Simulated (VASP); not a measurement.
# ZrTi2B3 (P6/mmm) in VASP: notebook

ZrTi2B3 is run at these levels: PBE; tasks: single point.

Everything below comes from runs of VASP 6.6.1. Logs are shortened: lines on timing, memory, paths and dates and some standing lists are left out, and cuts for length are marked.

## (1) The cell of the first run

Symmetry: P6/mmm, No. 191, hexagonal system. Conventional cell: a = 3.401 Å, b = 3.401 Å, c = 8.704 Å, α = 90.00°, β = 90.00°, γ = 120.00°. Within 3.6 Å of Zr (site symmetry 6/mmm) lie 2 Ti at 2.76 Å and 6 Zr at 3.40 Å. Ti (site symmetry 6mm) has 6 B at 2.33 Å and 1 Zr at 2.76 Å and 1 Ti at 3.18 Å within 3.2 Å. B (site symmetry mmm) has 4 B at 1.70 Å and 4 Ti at 2.33 Å within 2.4 Å.

The cell was generated, and may not be a known phase.

## (2) Single point, PBE

Input file INCAR:

```
SYSTEM = ZrTi2B3
PREC = Accurate ; ENCUT = 500
EDIFF = 1E-6 ; ISMEAR = 0
SIGMA = 0.2 ; LREAL = .False.
LASPH = .True. ; NELM = 120
ALGO = Normal ; ISIF = 2
LWAVE = .False. ; LCHARG = .False.
GGA = PE ; NBANDS = 32
GGA_COMPAT = .False.
```

Input file KPOINTS:

```
regular mesh
0
Gamma
  5 5 3
  0 0 0
```

Input file POSCAR:

```
ZrTi2B3
1.0
    3.4013708961     -0.0000000029      0.0000000000
   -1.7006854456      2.9456736052      0.0000000000
    0.0000000000      0.0000000000      8.7044998200
Zr Ti B
1 2 3
Direct
    0.0000000000      0.0000000000      0.6288037967
    0.0000000000      0.0000000000      0.3115545925
    0.0000000000      0.0000000000     -0.0539510886
    0.5000000000      0.0000000000      0.1288050898
    0.0000000000      0.5000000000      0.1288050898
    0.5000000000      0.5000000000      0.1288050898
```

Potentials or basis: VASP PAW PBE potentials, release 64 (Zr_sv, Ti_sv, B).

Started as:

```sh
cat potpaw_PBE.64/Zr_sv/POTCAR potpaw_PBE.64/Ti_sv/POTCAR potpaw_PBE.64/B/POTCAR > POTCAR
mpirun -np 1 vasp_std > vasp.out
```

OUTCAR:

```text
SYSTEM = ZrTi2B3
   PREC = Accurate
   ENCUT = 500
   EDIFF = 1E-6
   ISMEAR = 0
   LREAL = .False.
   LASPH = .True.
   NELM = 120
   ISIF = 2
   GGA = PE

 ion  position               nearest neighbor table
   1  0.000  0.000  0.629-   3 2.76   2 2.76
   2  0.000  0.000  0.312-   6 2.33   6 2.33   4 2.33   4 2.33   5 2.33   5 2.33   1 2.76
   3  0.000  0.000  0.946-   6 2.33   6 2.33   4 2.33   4 2.33   5 2.33   5 2.33   1 2.76
   4  0.500  0.000  0.129-   5 1.70   5 1.70   6 1.70   6 1.70   2 2.33   2 2.33   3 2.33   3 2.33

   5  0.000  0.500  0.129-   4 1.70   4 1.70   6 1.70   6 1.70   2 2.33   2 2.33   3 2.33   3 2.33

   6  0.500  0.500  0.129-   5 1.70   5 1.70   4 1.70   4 1.70   2 2.33   2 2.33   3 2.33   3 2.33

  LATTYP: Found a hexagonal cell.
 ALAT       =     3.4013708961
 C/A-ratio  =     2.5591151585

  Lattice vectors:

 A1 = (   3.4013708961,  -0.0000000029,   0.0000000000)
 A2 = (  -1.7006854456,   2.9456736052,   0.0000000000)
 A3 = (   0.0000000000,   0.0000000000,   8.7044998200)

Analysis of symmetry for initial positions (statically):
=====================================================================
 Subroutine PRICEL returns:
 Original cell was already a primitive cell.

 Routine SETGRP: Setting up the symmetry group for a
 hexagonal supercell.

 Subroutine GETGRP returns: Found 24 space group operations
 (whereof 12 operations were pure point group operations)
 out of a pool of 24 trial point group operations.

The static configuration has the point symmetry C_6v.
 The point group associated with its full space group is D_6h.

Analysis of symmetry for dynamics (positions and initial velocities):
=====================================================================
 Subroutine PRICEL returns:
 Original cell was already a primitive cell.

 Routine SETGRP: Setting up the symmetry group for a
 hexagonal supercell.

 Subroutine GETGRP returns: Found 24 space group operations
 (whereof 12 operations were pure point group operations)
 out of a pool of 24 trial point group operations.

The dynamic configuration has the point symmetry C_6v.
 The point group associated with its full space group is D_6h.

 Subroutine INISYM returns: Found 24 space group operations
 (whereof 12 operations are pure point group operations),
 and found     1 'primitive' translations

----------------------------------------------------------------------------------------

                                     Primitive cell

  volume of cell :      87.2132

  direct lattice vectors                    reciprocal lattice vectors
     3.401370896 -0.000000003  0.000000000     0.293999105  0.169740462  0.000000000
    -1.700685446  2.945673605  0.000000000     0.000000000  0.339480925  0.000000000
     0.000000000  0.000000000  8.704499820     0.000000000  0.000000000  0.114883109

  length of vectors
     3.401370896  3.401370896  8.704499820     0.339480925  0.339480925  0.114883109

  position of ions in fractional coordinates (direct lattice)
     0.000000000  0.000000000  0.628803797
     0.000000000  0.000000000  0.311554593
     0.000000000  0.000000000  0.946048911
     0.500000000  0.000000000  0.128805090
     0.000000000  0.500000000  0.128805090
     0.500000000  0.500000000  0.128805090

  ion indices of the primitive-cell ions
   primitive index   ion index
                 1           1
                 2           2
                 3           3
                 4           4
                 5           5
                 6           6

----------------------------------------------------------------------------------------

 KPOINTS: regular mesh

Automatic generation of k-mesh.
 Grid dimensions read from file:
 generate k-points for:    5    5    3

 Generating k-lattice:

  Cartesian coordinates                     Fractional coordinates (reciprocal lattice)
     0.058799821  0.033948092  0.000000000     0.200000000  0.000000000  0.000000000
     0.000000000  0.067896185  0.000000000     0.000000000  0.200000000  0.000000000
     0.000000000  0.000000000  0.038294370     0.000000000  0.000000000  0.333333333

  Length of vectors
     0.067896185  0.067896185  0.038294370

  Shift w.r.t. Gamma in fractional coordinates (k-lattice)
     0.000000000  0.000000000  0.000000000

 Subroutine IBZKPT returns following result:
 ===========================================

 Found     10 irreducible k-points:

 Following reciprocal coordinates:
            Coordinates               Weight
  0.000000  0.000000  0.000000      1.000000
  0.200000 -0.000000  0.000000      6.000000
  0.400000  0.000000  0.000000      6.000000
  0.200000  0.200000  0.000000      6.000000
  0.400000  0.200000  0.000000      6.000000
  0.000000  0.000000  0.333333      2.000000
  0.200000 -0.000000  0.333333     12.000000
  0.400000  0.000000  0.333333     12.000000
  0.200000  0.200000  0.333333     12.000000
  0.400000  0.200000  0.333333     12.000000
   k-points           NKPTS =     10   k-points in BZ     NKDIM =     10   number of bands    NBANDS=     32
   number of dos      NEDOS =    301   number of ions     NIONS =      6
   total plane-waves  NPLWV =  50176
   dimension x,y,z NGX =    28 NGY =   28 NGZ =   64
   dimension x,y,z NGXF=    56 NGYF=   56 NGZF=  128
   ions per type =               1   2   3
   NGX,Y,Z   is equivalent  to a cutoff of  13.69, 13.69, 12.22 a.u.
   NGXF,Y,Z  is equivalent  to a cutoff of  27.37, 27.37, 24.45 a.u.
 SYSTEM =  ZrTi2B3
   PREC   = accura    normal or accurate (medium, high low for compatibility)
   ISTART =      0    job   : 0-new  1-cont  2-samecut
   ICHARG =      2    charge: 1-file 2-atom 10-const
   ISPIN  =      1    spin polarized calculation?
   LNONCOLLINEAR =      F non collinear calculations
   LSORBIT =      F    spin-orbit coupling
   LASPH  =      T    aspherical Exc in radial PAW
   ENCUT  =  500.0 eV  36.75 Ry    6.06 a.u.   6.20  6.20 15.87*2*pi/ulx,y,z
   NELM   =    120;   NELMIN=  2; NELMDL= -5     # of ELM steps
   EDIFF  = 0.1E-05   stopping-criterion for ELM
   LREAL  =      F    real-space projection
   EDIFFG = 0.1E-04   stopping-criterion for IOM
   NSW    =      0    number of steps for IOM
   IBRION =     -1    ionic relax: 0-MD 1-quasi-New 2-CG
   NFREE  =      0    steps in history (QN), initial steepest desc. (CG)
   ISIF   =      2    stress and relaxation
   ISYM   =      2    0-nonsym 1-usesym 2-fastsym
   POTIM  = 0.5000    time-step for ionic-motion
   TEBEG  =    0.0;   TEEND  =   0.0 temperature during run
   PSTRESS=    0.0 pullay stress
   NELECT =      45.0000    total number of electrons
   NUPDOWN=      -1.0000    fix difference up-down
   EMIN   =  10.00;   EMAX   =-10.00  energy-range for DOS
   EFERMI =   0.00;   METHOD = LEGACY
   ISMEAR =     0;   SIGMA  =   0.20  broadening in eV -4-tet -1-fermi 0-gaus
   EFERMI_NEDOS =   21; number of points for ismear=-14 and -15
   IALGO  =     38    algorithm
   IMIX   =      4    mixing-type and parameters
     AMIX     =   0.40;   BMIX     =  1.00
     AMIX_MAG =   1.60;   BMIX_MAG =  1.00
  volume/ion in A,a.u.               =      14.54        98.09
  Fermi-wavevector in a.u.,A,eV,Ry     =   1.313061  2.481325 23.458197  1.724129
  Thomas-Fermi vector in A             =   2.443410
   LORBIT       =      0    0 simple, 1 ext, 2 COOP (PROOUT), +10 PAW based schemes
   GGA     = PE    functional components
   LHFCALC =     F    Hartree Fock is set to
   AEXX    =    0.0000 exact exchange contribution
   IVDW    =     0    specifies the selected vdW correction
   LEPSILON=     F    determine dielectric tensor
   LRPA    =     F    only Hartree local field effects (RPA)
 non-spin polarized calculation
 Gauss-broadening in eV      SIGMA  =   0.20
  energy-cutoff  :      500.00
  volume of cell :       87.21
 maximum number of plane-waves:      2228
 NGX is ok and might be reduce to    28

 number of electron      45.0000002 magnetization

 Free energy of the ion-electron system (eV)
  ---------------------------------------------------
  ext. energy  EPLUGINS =         0.00000000
  ---------------------------------------------------
  free energy    TOTEN  =       -42.96546360 eV

  energy without entropy =      -42.81859631  energy(sigma->0) =      -42.89202996

 E-fermi :   7.1033     XC(G=0): -10.8490

 val. band max:        7.0463802148   @ k =   0.4000   0.2000   0.0000
 cond. band min:       7.1290178043   @ k =   0.4000   0.2000   0.3333
 fundamental gap:      0.0826375895
 Fermi energy:         7.1032995157

 k-point     1 :       0.0000    0.0000    0.0000
  band No.  band energies     occupation
      1     -49.8228      2.00000
      2     -49.8138      2.00000
      3     -41.6423      2.00000
      4     -26.2422      2.00000
      5     -26.1387      2.00000
      6     -26.0481      2.00000
[... 24 lines left out ...]
     31      10.6731      0.00000
     32      10.6731      0.00000

 k-point     2 :       0.2000   -0.0000    0.0000
  band No.  band energies     occupation
      1     -49.8187      2.00000
      2     -49.8096      2.00000
      3     -41.6274      2.00000
      4     -26.2343      2.00000
      5     -26.1321      2.00000
      6     -26.0909      2.00000
[... 24 lines left out ...]
     31      10.0418      0.00000
     32      10.2814      0.00000
[... 243 lines left out ...]
     31      10.1405      0.00000
     32      10.7755      0.00000

 k-point    10 :       0.4000    0.2000    0.3333
  band No.  band energies     occupation
      1     -49.8099      2.00000
      2     -49.8010      2.00000
      3     -41.5957      2.00000
      4     -26.2259      2.00000
      5     -26.1572      2.00000
      6     -26.1400      2.00000
[... 24 lines left out ...]
     31      10.0354      0.00000
     32      10.6845      0.00000

------------------------ aborting loop because EDIFF is reached ----------------------------------------

  FORCE on cell =-STRESS in cart. coord.  units (eV):
  Direction    XX          YY          ZZ          XY          YZ          ZX
  --------------------------------------------------------------------------------------
  -------------------------------------------------------------------------------------
  Total        0.0220148      0.0220148      0.1044286     -0.0000000      0.0000000     -0.0000000
  in kB        0.4044300      0.4044300      1.9184380     -0.0000000      0.0000000     -0.0000000
  external PRESSURE =       0.9090993 kB  Pullay stress =       0.0000000 kB

 VOLUME and BASIS-vectors are now :
 -----------------------------------------------------------------------------
  energy-cutoff  :      500.00
  volume of cell :       87.21
      direct lattice vectors                 reciprocal lattice vectors
     3.401370896 -0.000000003  0.000000000     0.293999105  0.169740462  0.000000000
    -1.700685446  2.945673605  0.000000000     0.000000000  0.339480925  0.000000000
     0.000000000  0.000000000  8.704499820     0.000000000  0.000000000  0.114883109

 POSITION                                       TOTAL-FORCE (eV/Angst)
 -----------------------------------------------------------------------------------
      0.00000      0.00000      5.47342        -0.000000      0.000000      0.000000
      0.00000      0.00000      2.71193         0.000000     -0.000000      0.040677
      0.00000      0.00000      8.23488        -0.000000     -0.000000     -0.040677
      1.70069     -0.00000      1.12118        -0.000000      0.000000      0.000000
     -0.85034      1.47284      1.12118        -0.000000      0.000000      0.000000
      0.85034      1.47284      1.12118         0.000000      0.000000      0.000000
 -----------------------------------------------------------------------------------
    total drift:                                0.000000      0.000000      0.058606

  FREE ENERGIE OF THE ION-ELECTRON SYSTEM (eV)
  ---------------------------------------------------
  free  energy   TOTEN  =       -42.9654636014 eV

  energy  without entropy=      -42.8185963105  energy(sigma->0) =      -42.89202996
```

Run time: 60 s. Hardware: 1 thread of Intel Xeon 8481C, shared host; peak memory 0.22 GiB.

What came out:

```
Free energy            : -42.9655 eV
Pressure               : 0.1 GPa
Largest force          : 0.041 eV/Å
Band gap on the k mesh : zero (an odd number of electrons rules out a gap without spin polarisation)
```

Forces on the atoms (eV/Å):
```
Zr   0.000  0.000  0.000
Ti   0.000  0.000  0.041
Ti   0.000  0.000 -0.041
B    0.000  0.000  0.000
B    0.000  0.000  0.000
B    0.000  0.000  0.000
```

Caveat: the k points lie up to 0.43 Å⁻¹ apart, too coarse for converged energies and pressures of a metal; an odd number of electrons without spin polarisation forces a metal; a magnetic or distorted state may lie lower.

## (3) Single point, PBE

This run uses another cell than the first one, of 15.37 Å³/atom.

Input file INCAR:

```
SYSTEM = ZrTi2B3
PREC = Accurate
ENCUT = 500
EDIFF = 1E-6
ISMEAR = 0
SIGMA = 0.2
LREAL = .False.
LASPH = .True.
NELM = 120
ALGO = Normal
ISIF = 2
LWAVE = .False.
LCHARG = .False.
GGA = PE
NBANDS = 32
GGA_COMPAT = .False.
```

Input file KPOINTS:

```
regular mesh
0
Gamma
  4 4 5
  0 0 0
```

Input file POSCAR:

```
ZrTi2B3
1.0
    4.8096504524     -0.0000000028      0.0000000000
   -2.4048252238      4.1652794765      0.0000000000
    0.0000000000      0.0000000000      4.6042976700
Zr Ti B
1 2 3
Direct
    0.0000000000      0.0000000000      0.0000000000
    0.3333333333      0.6666666667      0.0000000000
    0.6666666667      0.3333333333      0.0000000000
    0.3333333333      0.6666666667      0.5000000000
    0.6666666667      0.3333333333      0.5000000000
    0.0000000000      0.0000000000      0.5000000000
```

Potentials or basis: VASP PAW PBE potentials, release 64 (Zr_sv, Ti_sv, B).

Started as:

```sh
cat potpaw_PBE.64/Zr_sv/POTCAR potpaw_PBE.64/Ti_sv/POTCAR potpaw_PBE.64/B/POTCAR > POTCAR
mpirun -np 1 vasp_std > vasp.out
```

Run time: 59 s. Hardware: 1 thread of Intel Xeon 8481C, shared host; peak memory 0.21 GiB.

The run converged. Its results:

```yaml
Free_energy: -35.4998 eV
Pressure: -0.1 GPa
Band_gap_on_the_k_mesh: zero (an odd number of electrons rules out a gap without spin polarisation)
```

Levels at points of the mesh, in eV from the Fermi level:
```
           k point  band 21  band 22  band 23  band 24  band 25  band 26
(0.00, 0.00, 0.00)    -1.05     0.51     0.51     0.53     0.53     1.27
(0.50, 0.00, 0.00)    -0.70    -0.49    -0.22    -0.06     1.87     2.06
```

Caveat: the k points lie up to 0.38 Å⁻¹ apart, too coarse for converged energies and pressures of a metal; an odd number of electrons without spin polarisation forces a metal; a magnetic or distorted state may lie lower.

The gap in the log of VASP goes by the Fermi energy; the results here count the filled bands.